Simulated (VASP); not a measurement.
A run of VASP 6.6.1 is set up as follows.

Contents of INCAR:

```
PREC = Accurate
ENCUT = 500
EDIFF = 1E-7
ISMEAR = 1
SIGMA = 0.2
LREAL = F
LASPH = T
NELM = 120
ALGO = Normal
ISIF = 3
LWAVE = F
LCHARG = F
GGA = PE
IBRION = 2
NSW = 100
EDIFFG = -0.002
PSTRESS = 450.0
GGA_COMPAT = F
NELMIN = 4
```

Contents of KPOINTS:

```
Automatic mesh
0
Gamma
  15 15 14
```

Contents of POSCAR:

```
BaH2
1.0
    3.2715849674      0.0000000000      0.0000000000
   -1.6357924837      2.8332756924      0.0000000000
    0.0000000000      0.0000000000      2.9786661573
Ba H
1 2
Direct
    0.0000000000      0.0000000000      0.0000000000
    0.3333333333      0.6666666667      0.5000000000
    0.6666666667      0.3333333333      0.5000000000
```

Potentials or basis: VASP PAW PBE potentials, release 64 (Ba_sv, H).

Command:

```sh
$ cat potpaw_PBE.64/Ba_sv/POTCAR potpaw_PBE.64/H/POTCAR > POTCAR
$ mpirun -np 1 vasp_std > vasp.out
```

Question: What does it give for the space group after relaxing (to 0.1 Å)?

Answer: P6/mmm (No. 191).

Question: Predict the band gap on the k mesh.

Answer: Zero (bands 6 and 7 overlap by 1.87 eV).

Final structure:
```
CELL_PARAMETERS angstrom
3.33394 0.00000 0.00000
-1.66697 2.88728 0.00000
0.00000 0.00000 3.00197
ATOMIC_POSITIONS crystal
Ba 0.00000 0.00000 0.00000
H 0.33333 0.66667 0.50000
H 0.66667 0.33333 0.50000
```

Caveat: the cell is relaxed towards a set pressure, so the run minimises the enthalpy, not the energy; spin-orbit coupling is left out, which moves the levels of the heavy elements.

Time and hardware: the PBE cell relaxation behind this (3 atoms in its input) took 1.7 min of wall time on one MPI rank of Intel Xeon (Emerald Rapids). The host was shared with other jobs.
